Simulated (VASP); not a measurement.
Write the native input for VASP 6.6.1 that does the following.

```yaml
Task: single point
Functional: PBE
Dispersion: D3(BJ)
Potentials_or_basis: VASP PAW PBE potentials, release 64 (C)
Cutoff: 520 eV
k_mesh: 21 × 21 × 1
Occupations: gaussian, width 0.1 eV
Spin: no spin polarisation
Dipole_correction: yes
Further_INCAR_settings: ALGO = Normal; EDIFF = 1e-06; NBANDS = 11; NELMDL = -8
```

The structure of C lies in POSCAR:

```
C
1.0
    2.4090000000      0.0000000000      0.0000000000
   -1.2045000000      2.0862551977      0.0000000000
    0.0000000000      0.0000000000     28.0000000000
C
2
Direct
    0.3333333333      0.6666666667      0.5051071429
    0.6666666667      0.3333333333      0.4948928571
```

The input as run:

INCAR

```
SYSTEM = C
PREC     = Accurate       ! precision mode
ENCUT    = 520            ! plane-wave cutoff, eV
EDIFF    = 1E-6           ! SCF threshold, eV
ISMEAR   = 0              ! smearing method
SIGMA    = 0.1            ! smearing width, eV
LREAL    = .FALSE.        ! projectors in reciprocal space
LASPH    = .TRUE.         ! aspherical terms in the spheres
NELM     = 120            ! most SCF steps
ALGO     = Normal         ! electronic algorithm
ISIF     = 2              ! what is computed and relaxed
LWAVE    = .FALSE.        ! write WAVECAR
LCHARG   = .TRUE.         ! write CHGCAR
LDIPOL   = .TRUE.       
IDIPOL   = 3            
DIPOL    = 0.5 0.5 0.500
GGA      = PE             ! functional
IVDW     = 12             ! dispersion correction
LELF     = .TRUE.         ! ELF
LVHAR    = .TRUE.       
LVACPOTAV= .TRUE.       
NBANDS   = 11             ! bands
GGA_COMPAT= .FALSE.      
NELMDL   = -8
```

KPOINTS

```
Automatic mesh
0
G
  21 21 1
  0 0 0
```

Potentials or basis: VASP PAW PBE potentials, release 64 (C).

Run with:

```console
$ cat potpaw_PBE.64/C/POTCAR > POTCAR
$ mpirun -np 1 vasp_std > vasp.out
```

Results of the run:

* Largest force: 4.833 eV/Å
* Band gap on the k mesh: zero (filled and empty bands touch)
* Dispersion energy per atom: -0.088 eV

Run time: 2.8 min on 1 thread of Intel Xeon 8481C (shared host), peak memory 0.27 GiB.
